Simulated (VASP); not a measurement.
Write the native input for VASP 6.6.1 that does the following.

```yaml
Task: single point
Functional: revPBE
Dispersion: D3(BJ)
Potentials_or_basis: VASP PAW PBE potentials, release 64 (Zr_sv, B)
Cutoff: 500 eV
k_mesh: 8 × 8 × 8
Occupations: fermi-dirac, width 0.1 eV
Spin: no spin polarisation
Dipole_correction: no
Further_INCAR_settings: ALGO = Normal; EDIFF = 1e-06; NBANDS = 14
```

The structure of ZrB lies in POSCAR:

```
ZrB
1.0
    0.0000000000      2.4209711374      2.4209711374
    2.4209711374      0.0000000000      2.4209711374
    2.4209711374      2.4209711374      0.0000000000
Zr B
1 1
Direct
    0.5000000000      0.5000000000      0.5000000000
    0.0000000000      0.0000000000      0.0000000000
```

These files were run (other wordings do the same):

INCAR

```
PREC = Accurate ; ENCUT = 500
EDIFF = 1E-6 ; ISMEAR = -1
SIGMA = 0.1 ; LREAL = False
LASPH = True ; NELM = 120
ALGO = Normal ; ISIF = 2
LWAVE = False ; LCHARG = False
GGA = RE ; IVDW = 12
NBANDS = 14 ; GGA_COMPAT = False
```

KPOINTS

```
regular mesh
0
Gamma
  8 8 8
```

Potentials or basis: VASP PAW PBE potentials, release 64 (Zr_sv, B).

Command:

```sh
$ cat potpaw_PBE.64/Zr_sv/POTCAR potpaw_PBE.64/B/POTCAR > POTCAR
$ mpirun -np 1 vasp_std > vasp.out
```

It gave:

The pressure is 0.1 GPa and the band gap on the k mesh is zero (an odd number of electrons rules out a gap without spin polarisation). The dispersion energy per atom is -0.737 eV.

Caveat: the PAW data sets were made with another functional, which shifts forces and pressure a little; an odd number of electrons without spin polarisation forces a metal; a magnetic or distorted state may lie lower.

It took 10 s on 1 thread of Intel(R) Xeon(R) Processor (Emerald Rapids) (shared host), peak memory 0.17 GiB.
